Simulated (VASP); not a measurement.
# CuBiTeO (P4/nmm) in VASP: single point with LDA

Aim: the single point of CuBiTeO with LDA.

Everything below comes from runs of VASP 6.6.1. Logs are shortened: lines on timing, memory, paths and dates and some standing lists are left out, and cuts for length are marked.

## Step 1: The cell of the first run

Symmetry: P4/nmm, No. 129, tetragonal system. Conventional cell: a = 4.061 Å, b = 4.061 Å, c = 9.624 Å, α = 90.00°, β = 90.00°, γ = 90.00°. Within 3.5 Å of Cu (site symmetry -4m2) lie 4 Te at 2.67 Å and 4 Cu at 2.87 Å. Within 3.1 Å of Bi (site symmetry 4mm) lie 4 O at 2.37 Å. Within 3.5 Å of Te (site symmetry 4mm) lie 4 Cu at 2.67 Å and 4 Bi at 3.42 Å. O (site symmetry -4m2) has 4 Bi at 2.37 Å and 4 O at 2.87 Å within 3.1 Å.

## Step 2: Single point, LDA

File INCAR:

```
SYSTEM = CuBiTeO
ALGO = Normal
EDIFF = 1E-6
ENCUT = 600
GGA = CA
GGA_COMPAT = .FALSE.
ISIF = 2
ISMEAR = 0
LASPH = .TRUE.
LCHARG = .TRUE.
LELF = .TRUE.
LREAL = .FALSE.
LVHAR = .TRUE.
LWAVE = .FALSE.
NBANDS = 48
NELM = 120
PREC = Accurate
SIGMA = 0.01
```

File KPOINTS:

```
k-points
0
G
  4 4 2
  0 0 0
```

File POSCAR:

```
CuBiTeO
1.0
    4.0611080000      0.0000000000      0.0000000000
    0.0000000000      4.0611080000      0.0000000000
    0.0000000000      0.0000000000      9.6239100000
Cu Bi Te O
2 2 2 2
Direct
    0.0000000000      0.0000000000      0.5000000000
    0.5000000000      0.5000000000      0.5000000000
    0.0000000000      0.5000000000      0.8727360002
    0.5000000000      0.0000000000      0.1272639998
    0.0000000000      0.5000000000      0.3195629999
    0.5000000000      0.0000000000      0.6804370001
    0.0000000000      0.0000000000      0.0000000000
    0.5000000000      0.5000000000      0.0000000000
```

Potentials or basis: VASP PAW LDA potentials, release 64 (Cu, Bi_d, Te, O).

Command:

```bash
cat potpaw_LDA.64/Cu/POTCAR potpaw_LDA.64/Bi_d/POTCAR potpaw_LDA.64/Te/POTCAR potpaw_LDA.64/O/POTCAR > POTCAR
mpirun -np 1 vasp_std > vasp.out
```

OUTCAR:

```text
SYSTEM = CuBiTeO
   EDIFF = 1E-6
   ENCUT = 600
   GGA = CA
   ISIF = 2
   ISMEAR = 0
   LASPH = .TRUE.
   LREAL = .FALSE.
   NELM = 120
   PREC = Accurate

 ion  position               nearest neighbor table
   1  0.000  0.000  0.500-   5 2.67   6 2.67   5 2.67   6 2.67
   2  0.500  0.500  0.500-   5 2.67   6 2.67   6 2.67   5 2.67
   3  0.000  0.500  0.873-   7 2.37   8 2.37   7 2.37   8 2.37   6 3.42   6 3.42   6 3.42   6 3.42
                             4 3.77   4 3.77   4 3.77   4 3.77
   4  0.500  0.000  0.127-   7 2.37   8 2.37   8 2.37   7 2.37   5 3.42   5 3.42   5 3.42   5 3.42
                             3 3.77   3 3.77   3 3.77   3 3.77
   5  0.000  0.500  0.320-   1 2.67   2 2.67   1 2.67   2 2.67   4 3.42   4 3.42   4 3.42   4 3.42

   6  0.500  0.000  0.680-   1 2.67   2 2.67   2 2.67   1 2.67   3 3.42   3 3.42   3 3.42   3 3.42

   7  0.000  0.000  0.000-   3 2.37   4 2.37   3 2.37   4 2.37
   8  0.500  0.500  0.000-   3 2.37   4 2.37   4 2.37   3 2.37

  LATTYP: Found a simple tetragonal cell.
 ALAT       =     4.0611080000
 C/A-ratio  =     2.3697744556

  Lattice vectors:

 A1 = (   4.0611080000,   0.0000000000,   0.0000000000)
 A2 = (   0.0000000000,   4.0611080000,   0.0000000000)
 A3 = (   0.0000000000,   0.0000000000,   9.6239100000)

Analysis of symmetry for initial positions (statically):
=====================================================================
 Subroutine PRICEL returns:
 Original cell was already a primitive cell.

 Routine SETGRP: Setting up the symmetry group for a
 simple tetragonal supercell.

 Subroutine GETGRP returns: Found 16 space group operations
 (whereof  8 operations were pure point group operations)
 out of a pool of 16 trial point group operations.

The static configuration has the point symmetry D_2d.
 The point group associated with its full space group is D_4h.

Analysis of symmetry for dynamics (positions and initial velocities):
=====================================================================
 Subroutine PRICEL returns:
 Original cell was already a primitive cell.

 Routine SETGRP: Setting up the symmetry group for a
 simple tetragonal supercell.

 Subroutine GETGRP returns: Found 16 space group operations
 (whereof  8 operations were pure point group operations)
 out of a pool of 16 trial point group operations.

The dynamic configuration has the point symmetry D_2d.
[... 101 lines left out ...]
   EDIFFG = 0.1E-04   stopping-criterion for IOM
   NSW    =      0    number of steps for IOM
   IBRION =     -1    ionic relax: 0-MD 1-quasi-New 2-CG
   NFREE  =      0    steps in history (QN), initial steepest desc. (CG)
   ISIF   =      2    stress and relaxation
   ISYM   =      2    0-nonsym 1-usesym 2-fastsym
   POTIM  = 0.5000    time-step for ionic-motion
   TEBEG  =    0.0;   TEEND  =   0.0 temperature during run
   PSTRESS=    0.0 pullay stress
   NELECT =      76.0000    total number of electrons
   NUPDOWN=      -1.0000    fix difference up-down
   EMIN   =  10.00;   EMAX   =-10.00  energy-range for DOS
   EFERMI =   0.00;   METHOD = LEGACY
   ISMEAR =     0;   SIGMA  =   0.01  broadening in eV -4-tet -1-fermi 0-gaus
   EFERMI_NEDOS =   21; number of points for ismear=-14 and -15
   IALGO  =     38    algorithm
   IMIX   =      4    mixing-type and parameters
     AMIX     =   0.40;   BMIX     =  1.00
     AMIX_MAG =   1.60;   BMIX_MAG =  1.00
  volume/ion in A,a.u.               =      19.84       133.89
  Fermi-wavevector in a.u.,A,eV,Ry     =   1.280754  2.420275 22.318066  1.640332
  Thomas-Fermi vector in A             =   2.413164
   LORBIT       =      0    0 simple, 1 ext, 2 COOP (PROOUT), +10 PAW based schemes
   GGA     = CA    functional components
   LHFCALC =     F    Hartree Fock is set to
   AEXX    =    0.0000 exact exchange contribution
   IVDW    =     0    specifies the selected vdW correction
   LEPSILON=     F    determine dielectric tensor
   LRPA    =     F    only Hartree local field effects (RPA)
 non-spin polarized calculation
 Gauss-broadening in eV      SIGMA  =   0.01
  energy-cutoff  :      600.00
  volume of cell :      158.72
 maximum number of plane-waves:      5330
   NGX = 17   NGY = 17   NGZ = 39

 number of electron      75.9999982 magnetization

 Free energy of the ion-electron system (eV)
  ---------------------------------------------------
  ext. energy  EPLUGINS =         0.00000000
  ---------------------------------------------------
  free energy    TOTEN  =       -41.90655112 eV

  energy without entropy =      -41.90594718  energy(sigma->0) =      -41.90624915

 E-fermi :   7.3724     XC(G=0): -10.8579

 val. band max:        7.3357131953   @ k =   0.5000   0.5000   0.0000
 cond. band min:       7.3756191649   @ k =   0.0000   0.0000   0.5000
 fundamental gap:      0.0399059697
 Fermi energy:         7.3724409198

 k-point     1 :       0.0000    0.0000    0.0000
  band No.  band energies     occupation
      1     -16.5364      2.00000
      2     -16.4071      2.00000
      3     -16.4071      2.00000
      4     -16.3997      2.00000
      5     -16.3724      2.00000
      6     -16.3718      2.00000
[... 601 lines left out ...]
     47      13.4757      0.00000
     48      13.4757      0.00000

------------------------ aborting loop because EDIFF is reached ----------------------------------------

  FORCE on cell =-STRESS in cart. coord.  units (eV):
  Direction    XX          YY          ZZ          XY          YZ          ZX
  --------------------------------------------------------------------------------------
  -------------------------------------------------------------------------------------
  Total       -6.0126716     -6.0126716     -5.5909386      0.0000000     -0.0000000      0.0000000
  in kB      -60.6928362    -60.6928362    -56.4357986      0.0000000     -0.0000000      0.0000000
  external PRESSURE =     -59.2738236 kB  Pullay stress =       0.0000000 kB

 VOLUME and BASIS-vectors are now :
 -----------------------------------------------------------------------------
  energy-cutoff  :      600.00
  volume of cell :      158.72
      direct lattice vectors                 reciprocal lattice vectors
     4.061108000  0.000000000  0.000000000     0.246238219  0.000000000  0.000000000
     0.000000000  4.061108000  0.000000000     0.000000000  0.246238219  0.000000000
     0.000000000  0.000000000  9.623910000     0.000000000  0.000000000  0.103907871

 POSITION                                       TOTAL-FORCE (eV/Angst)
 -----------------------------------------------------------------------------------
      0.00000      0.00000      4.81196        -0.000000     -0.000000      0.000000
      2.03055      2.03055      4.81196        -0.000000      0.000000      0.000000
      0.00000      2.03055      8.39913         0.000000      0.000000      0.416914
      2.03055      0.00000      1.22478        -0.000000     -0.000000     -0.416914
      0.00000      2.03055      3.07545        -0.000000      0.000000      0.592824
      2.03055      0.00000      6.54846         0.000000      0.000000     -0.592824
      0.00000      0.00000      0.00000        -0.000000      0.000000      0.000000
      2.03055      2.03055      0.00000         0.000000     -0.000000      0.000000
 -----------------------------------------------------------------------------------
    total drift:                                0.000000      0.000000      0.000000

  FREE ENERGIE OF THE ION-ELECTRON SYSTEM (eV)
  ---------------------------------------------------
  free  energy   TOTEN  =       -41.9065511180 eV

  energy  without entropy=      -41.9059471775  energy(sigma->0) =      -41.90624915
```

OSZICAR:

```text
N       E                     dE             d eps       ncg     rms          rms(c)
DAV:   1     0.891243990642E+03    0.89124E+03   -0.37463E+04  1152   0.215E+03
DAV:   2     0.113392481137E+03   -0.77785E+03   -0.74674E+03  1168   0.556E+02
DAV:   3    -0.351720913840E+02   -0.14856E+03   -0.14074E+03  1544   0.234E+02
DAV:   4    -0.468471430234E+02   -0.11675E+02   -0.11476E+02  1568   0.673E+01
DAV:   5    -0.472573954889E+02   -0.41025E+00   -0.40981E+00  1760   0.143E+01    0.166E+01
DAV:   6    -0.444765817509E+02    0.27808E+01   -0.46424E+01  1688   0.984E+01    0.115E+01
DAV:   7    -0.418571027891E+02    0.26195E+01   -0.12513E+01  1536   0.662E+01    0.443E+00
DAV:   8    -0.419446239502E+02   -0.87521E-01   -0.25420E+00  1632   0.935E+00    0.227E+00
DAV:   9    -0.419061103792E+02    0.38514E-01   -0.98630E-02  1688   0.402E+00    0.592E-01
DAV:  10    -0.419068207982E+02   -0.71042E-03   -0.23710E-02  1456   0.102E+00    0.500E-01
DAV:  11    -0.419071709091E+02   -0.35011E-03   -0.43856E-03  1680   0.511E-01    0.202E-01
DAV:  12    -0.419070997699E+02    0.71139E-04   -0.35242E-03  1688   0.942E-01    0.238E-01
DAV:  13    -0.419065579078E+02    0.54186E-03   -0.12046E-03  1680   0.616E-01    0.372E-02
DAV:  14    -0.419065623318E+02   -0.44240E-05   -0.36870E-04  1624   0.230E-01    0.327E-02
DAV:  15    -0.419065523066E+02    0.10025E-04   -0.58278E-05  1712   0.117E-01    0.127E-02
DAV:  16    -0.419065510518E+02    0.12548E-05   -0.56529E-06  1408   0.198E-02    0.365E-03
DAV:  17    -0.419065511180E+02   -0.66147E-07   -0.10313E-06   712   0.748E-03
   1 F= -.41906551E+02 E0= -.41906249E+02  d E =-.603940E-03
```

Wall time 4 min (1 thread of Intel Xeon 8481C, shared host); peak memory 0.3 GiB.

Results:

```yaml
Free_energy: -41.9066 eV
Pressure: -5.9 GPa
Largest_force: 0.593 eV/Å
Band_gap_on_the_k_mesh: zero (bands 38 and 39 overlap by 0.07 eV)
```

Forces in eV/Å, atoms in the order of the input:
```
Cu   0.000  0.000  0.000
Cu   0.000  0.000  0.000
Bi   0.000  0.000  0.417
Bi   0.000  0.000 -0.417
Te   0.000  0.000  0.593
Te   0.000  0.000 -0.593
O    0.000  0.000  0.000
O    0.000  0.000  0.000
```

Caveat: the k points lie up to 0.39 Å⁻¹ apart; spin-orbit coupling is left out, which moves the levels of the heavy elements; semilocal functionals often make such compounds metallic where correlation or magnetic order opens a gap, which also shifts bond lengths.

The gap in the log of VASP goes by the Fermi energy; the results here count the filled bands.